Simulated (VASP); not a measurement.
# Cr (Im-3m) in VASP: notebook

Runs on Cr. Level: LDA. Tasks: single point.

All numbers are computed with VASP 6.6.1; they aren't measurements. Logs are shortened: lines on timing, memory, paths and dates and some standing lists are left out, and cuts for length are marked.

## 1. The cell of the first run

It takes space group Im-3m (No. 229, cubic). Conventional cell: a = 2.788 Å, b = 2.788 Å, c = 2.788 Å, α = 90.00°, β = 90.00°, γ = 90.00°. Cr (site symmetry m-3m) has 14 Cr at 2.41 to 2.79 Å within 3.2 Å.

## 2. Single point, LDA, collinear spin, ferromagnetic start

INCAR reads:

```
SYSTEM = Cr
PREC = Accurate ; ENCUT = 520
EDIFF = 1E-7 ; ISMEAR = -1
SIGMA = 0.05 ; LREAL = .False.
LASPH = .True. ; NELM = 150
ALGO = Normal ; ISIF = 2
LWAVE = .False. ; LCHARG = .False.
ISPIN = 2 ; MAGMOM = 1.5
LORBIT = 11 ; LMAXMIX = 4
NBANDS = 16
```

KPOINTS reads:

```
regular mesh
0
Gamma
  26 26 26
  0 0 0
```

POSCAR reads:

```
Cr
1.0
   -1.3938676992      1.3938676992      1.3938676992
    1.3938676992     -1.3938676992      1.3938676992
    1.3938676992      1.3938676992     -1.3938676992
Cr
1
Direct
    0.0000000000      0.0000000000      0.0000000000
```

Potentials or basis: VASP PAW LDA potentials, release 64 (Cr_pv).

Run with:

```
> cat potpaw_LDA.64/Cr_pv/POTCAR > POTCAR
> mpirun -np 1 vasp_std > vasp.out
```

OUTCAR:

```text
SYSTEM = Cr
   PREC = Accurate
   ENCUT = 520
   EDIFF = 1E-7
   ISMEAR = -1
   LREAL = .False.
   LASPH = .True.
   NELM = 150
   ISIF = 2
   ISPIN = 2
   LORBIT = 11

 ion  position               nearest neighbor table
   1  0.000  0.000  0.000-

  LATTYP: Found a body centered cubic cell.
 ALAT       =     2.7877353984

  Lattice vectors:

 A1 = (  -1.3938676992,   1.3938676992,   1.3938676992)
 A2 = (   1.3938676992,  -1.3938676992,   1.3938676992)
 A3 = (   1.3938676992,   1.3938676992,  -1.3938676992)

Analysis of symmetry for initial positions (statically):
=====================================================================
 Subroutine PRICEL returns:
 Original cell was already a primitive cell.

 Routine SETGRP: Setting up the symmetry group for a
 body centered cubic supercell.

 Subroutine GETGRP returns: Found 48 space group operations
 (whereof 48 operations were pure point group operations)
 out of a pool of 48 trial point group operations.

The static configuration has the point symmetry O_h .

Analysis of symmetry for dynamics (positions and initial velocities):
=====================================================================
 Subroutine PRICEL returns:
 Original cell was already a primitive cell.

 Routine SETGRP: Setting up the symmetry group for a
 body centered cubic supercell.

 Subroutine GETGRP returns: Found 48 space group operations
 (whereof 48 operations were pure point group operations)
 out of a pool of 48 trial point group operations.

The dynamic configuration has the point symmetry O_h .

Analysis of structural, dynamic, and magnetic symmetry:
=====================================================================
 Subroutine PRICEL returns:
 Original cell was already a primitive cell.

 Routine SETGRP: Setting up the symmetry group for a
 body centered cubic supercell.

 Subroutine GETGRP returns: Found 48 space group operations
 (whereof 48 operations were pure point group operations)
 out of a pool of 48 trial point group operations.

The overall configuration has the point symmetry O_h .

 Subroutine INISYM returns: Found 48 space group operations
 (whereof 48 operations are pure point group operations),
 and found     1 'primitive' translations

----------------------------------------------------------------------------------------

                                     Primitive cell

  volume of cell :      10.8324

  direct lattice vectors                    reciprocal lattice vectors
[... 95 lines left out ...]
   PSTRESS=    0.0 pullay stress
   NELECT =      12.0000    total number of electrons
   NUPDOWN=      -1.0000    fix difference up-down
   EMIN   =  10.00;   EMAX   =-10.00  energy-range for DOS
   EFERMI =   0.00;   METHOD = LEGACY
   ISMEAR =    -1;   SIGMA  =   0.05  broadening in eV -4-tet -1-fermi 0-gaus
   EFERMI_NEDOS =   21; number of points for ismear=-14 and -15
   IALGO  =     38    algorithm
   IMIX   =      4    mixing-type and parameters
     AMIX     =   0.40;   BMIX     =  1.00
     AMIX_MAG =   1.60;   BMIX_MAG =  1.00
  volume/ion in A,a.u.               =      10.83        73.10
  Fermi-wavevector in a.u.,A,eV,Ry     =   1.693923  3.201051 39.040224  2.869376
  Thomas-Fermi vector in A             =   2.775241
   LORBIT       =     11    0 simple, 1 ext, 2 COOP (PROOUT), +10 PAW based schemes
   GGA     = CA    functional components
   LHFCALC =     F    Hartree Fock is set to
   AEXX    =    0.0000 exact exchange contribution
   IVDW    =     0    specifies the selected vdW correction
   LEPSILON=     F    determine dielectric tensor
   LRPA    =     F    only Hartree local field effects (RPA)
 spin polarized calculation
  energy-cutoff  :      520.00
  volume of cell :       10.83
 maximum number of plane-waves:       321
 NGX is ok and might be reduce to    18

 number of electron      12.0000011 magnetization      -0.0000248

 number of electron      12.0000011 magnetization       0.0000013

 Free energy of the ion-electron system (eV)
  ---------------------------------------------------
  ext. energy  EPLUGINS =         0.00000000
  ---------------------------------------------------
  free energy    TOTEN  =       -10.63110697 eV

  energy without entropy =      -10.62496069  energy(sigma->0) =      -10.62803383

 E-fermi :  11.7480     XC(G=0): -14.3821

 val. band max:       11.7433115071   @ k =  -0.3077   0.3462   0.1923
 cond. band min:      11.7485131873   @ k =  -0.3462   0.4231   0.2692
 fundamental gap:      0.0052016803
 Fermi energy:        11.7479772674

 spin component 1

 k-point     1 :       0.0000    0.0000    0.0000
  band No.  band energies     occupation
      1     -30.4971      1.00000
      2     -30.4971      1.00000
      3     -30.4971      1.00000
      4       3.7367      1.00000
      5      10.7376      1.00000
      6      10.7376      1.00000
[... 435 lines left out ...]
      5       9.1825      1.00000
      6      11.8587      0.09843
[... 8 lines left out ...]
     15      42.0763      0.00000
     16      44.8668      0.00000

 [... further k-points ...]

 spin component 2

 k-point     1 :       0.0000    0.0000    0.0000
  band No.  band energies     occupation
      1     -30.4971      1.00000
      2     -30.4971      1.00000
      3     -30.4971      1.00000
      4       3.7367      1.00000
      5      10.7376      1.00000
      6      10.7376      1.00000
[... 435 lines left out ...]
      5       9.1825      1.00000
      6      11.8587      0.09843
[... 8 lines left out ...]
     15      42.0763      0.00000
     16      44.8668      0.00000

 [... further k-points ...]
[... 5 lines left out ...]
  --------------------------------------------------------------------------------------
  -------------------------------------------------------------------------------------
  Total        0.0163137      0.0163137      0.0163137     -0.0000000      0.0000000     -0.0000000
  in kB        2.4128894      2.4128894      2.4128894     -0.0000000      0.0000000     -0.0000000
  external PRESSURE =       2.4128894 kB  Pullay stress =       0.0000000 kB

 VOLUME and BASIS-vectors are now :
 -----------------------------------------------------------------------------
  energy-cutoff  :      520.00
  volume of cell :       10.83
      direct lattice vectors                 reciprocal lattice vectors
    -1.393867699  1.393867699  1.393867699     0.000000000  0.358714102  0.358714102
     1.393867699 -1.393867699  1.393867699     0.358714102  0.000000000  0.358714102
     1.393867699  1.393867699 -1.393867699     0.358714102  0.358714102  0.000000000

 POSITION                                       TOTAL-FORCE (eV/Angst)
 -----------------------------------------------------------------------------------
      0.00000      0.00000      0.00000        -0.000000      0.000000      0.000000
 -----------------------------------------------------------------------------------
    total drift:                                0.000000      0.000000      0.000000

  FREE ENERGIE OF THE ION-ELECTRON SYSTEM (eV)
  ---------------------------------------------------
  free  energy   TOTEN  =       -10.6311069685 eV

  energy  without entropy=      -10.6249606937  energy(sigma->0) =      -10.62803383

 total charge

# of ion       s       p       d       tot
------------------------------------------
    1        0.449   6.440   4.318  11.207

 magnetization (x)

# of ion       s       p       d       tot
------------------------------------------
    1       -0.000   0.000   0.000   0.000
```

stdout:

```text
POSCAR found type information on POSCAR Cr
 POSCAR found :  1 types and       1 ions
 scaLAPACK will be used
 LDA part: xc-table for (Slater(with rela. corr.)+CA(PZ))
 , standard interpolation
 POSCAR, INCAR and KPOINTS ok, starting setup
 FFT: planning ... GRIDC
 FFT: planning ... GRID_SOFT
 FFT: planning ... GRID
 WAVECAR not read
 entering main loop
```

Wall time 1.7 min (1 thread of Intel Xeon Platinum 8488C (Sapphire Rapids), shared host); peak memory 0.23 GiB.

Results:

```
Free energy                                           : -10.6311 eV
Pressure                                              : 0.2 GPa
Band gap on the k mesh                                : zero (filled and empty bands overlap)
Net moment                                            : 0.00 μB per cell
Valence electrons inside the program's atomic spheres : Cr 11.21
```

Caveat: the moments typed at the start vanished in this run.

(Part 1 of 2 ends here.)
